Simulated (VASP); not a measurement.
Set up this calculation in VASP 6.6.1, as the native input.

- Task: single point
- Functional: r2SCAN
- Potentials or basis: VASP PAW PBE potentials, release 64 (Zr_sv, O)
- Cutoff: 660 eV
- k mesh: 7 × 7 × 3
- Occupations: gaussian, width 0.05 eV
- Spin: no spin polarisation
- Dipole correction: no
- Further INCAR settings: ALGO = Normal; EDIFF = 1e-06; NBANDS = 46

Crystal: ZrO2.

```
Zr O
1.0
     2.53500   -2.53500    0.00000
     2.53500    0.00000   -2.53500
     8.53410    8.53410    8.53410
Zr O
3 6
Direct
  0.66667 0.66667 0.09902
  0.00000 0.00000 0.49508
  0.33333 0.33333 0.29705
  0.66667 0.66667 0.24755
  0.00000 0.00000 0.04952
  0.33333 0.33333 0.44558
  0.66667 0.66667 0.54459
  0.00000 0.00000 0.34656
  0.33333 0.33333 0.14853
```

This cell differs from its parent crystal: the distance across one plane changed.

These files were run (other wordings do the same):

POSCAR

```
ZrO2
1.0
    2.5350000000     -2.5350000000      0.0000000000
    2.5350000000      0.0000000000     -2.5350000000
    8.5341016151      8.5341016151      8.5341016151
Zr O
3 6
Direct
    0.6666666667      0.6666666667      0.0990244244
    0.0000000000      0.0000000000      0.4950825161
    0.3333333333      0.3333333333      0.2970534702
    0.6666666667      0.6666666667      0.2475462088
    1.0000000000      0.0000000000      0.0495171629
    0.3333333333      0.3333333333      0.4455752546
    0.6666666667      0.6666666667      0.5445897775
    1.0000000000      1.0000000000      0.3465607317
    0.3333333333      0.3333333333      0.1485316858
```

INCAR.step1

```
SYSTEM = ZrO2
  PREC = Accurate
  ENCUT = 660
  ISMEAR = 0
  SIGMA = 0.05
  LREAL = .False.
  LASPH = .True.
  NELM = 120
  NBANDS = 46
  GGA = PE
  ALGO = Normal
  EDIFF = 1E-5
  LWAVE = .True.
  LCHARG = .False.
  GGA_COMPAT = .False.
```

INCAR.step2

```
SYSTEM = ZrO2
  PREC = Accurate
  ENCUT = 660
  EDIFF = 1E-6
  ISMEAR = 0
  SIGMA = 0.05
  LREAL = .False.
  LASPH = .True.
  NELM = 120
  ALGO = Normal
  ISIF = 2
  LWAVE = .False.
  LCHARG = .True.
  METAGGA = R2SCAN
  LMIXTAU = .True.
  LELF = .True.
  LVHAR = .True.
  NBANDS = 46
  ISTART = 1
  GGA_COMPAT = .False.
```

KPOINTS

```
Automatic mesh
0
Gamma
  7 7 3
  0 0 0
```

Potentials or basis: VASP PAW PBE potentials, release 64 (Zr_sv, O).

Run with:

```console
$ cat potpaw_PBE.64/Zr_sv/POTCAR potpaw_PBE.64/O/POTCAR > POTCAR
$ cp INCAR.step1 INCAR
$ mpirun -np 1 vasp_std > vasp.out
$ cp INCAR.step2 INCAR
$ mpirun -np 1 vasp_std > vasp.out
```

Results of the run:

```
Pressure               : -3.9 GPa
Largest force          : 0.784 eV/Å
Band gap on the k mesh : 4.21 eV (least direct gap 4.48 eV)
```

Caveat: the cell differs from its parent crystal (the distance across one plane changed); the cell stands under tension; the PAW data sets were made with another functional, which shifts forces and pressure a little.

It took 24 min on 1 thread of AMD EPYC 9755 128-Core Processor, on a shared host, peak memory 0.43 GiB.
